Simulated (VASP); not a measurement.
Input of a VASP 6.6.1 run:

INCAR

```
SYSTEM = Zn2CdS3
PREC = Accurate ; ENCUT = 600
EDIFF = 1E-6 ; ISMEAR = 0
SIGMA = 0.1 ; LREAL = .FALSE.
LASPH = .TRUE. ; NELM = 100
ALGO = Normal ; ISIF = 3
LWAVE = .FALSE. ; LCHARG = .FALSE.
GGA = PE ; IBRION = 2
NSW = 90 ; EDIFFG = -0.04
```

KPOINTS

```
regular mesh
0
G
  6 6 6
  0 0 0
```

POSCAR

```
Zn2CdS3
1.0
   -1.9412111000      1.9412111000      8.2358611800
    1.9412111000     -1.9412111000      8.2358611800
    1.9412111000      1.9412111000     -8.2358611800
Zn Cd S
2 1 3
Direct
    0.4166666700      0.9166666700      0.5000000000
    0.0833333300      0.5833333300      0.5000000000
    0.7500000000      0.2500000000      0.5000000000
    0.6666666700      0.6666666700      0.0000000000
    0.3333333300      0.3333333300      0.0000000000
    0.0000000000      0.0000000000      0.0000000000
```

Potentials or basis: VASP PAW PBE potentials, release 64 (Zn, Cd, S).

The run is started by

```bash
$ cat potpaw_PBE.64/Zn/POTCAR potpaw_PBE.64/Cd/POTCAR potpaw_PBE.64/S/POTCAR > POTCAR
$ mpirun -np 1 vasp_std > vasp.out
```

Q: Estimate the relaxed volume.

A: 21.99 Å³/atom.

Q: Estimate the band gap on the k mesh.

A: 1.54 eV.

Q: What does it give for the relaxed cell?

A: a = 8.915 Å, b = 8.915 Å, c = 8.915 Å, α = 154.42°, β = 154.42°, γ = 36.49°.

Q: Estimate the space group after relaxing (to 0.1 Å).

A: I-4m2 (No. 119).

Forces in eV/Å, atoms in the order of the input:
```
Zn   0.000  0.000 -0.011
Zn   0.000  0.000  0.011
Cd   0.000  0.000  0.000
S    0.000  0.000  0.012
S    0.000  0.000 -0.012
S    0.000  0.000  0.000
```

A k mesh can miss the band edges.

Timing: the PBE cell relaxation behind this (6 atoms in its input) took 54 min of wall time on one MPI rank of Intel Xeon Platinum 8559C (Emerald Rapids). The host was shared with other jobs, which can slow a run.
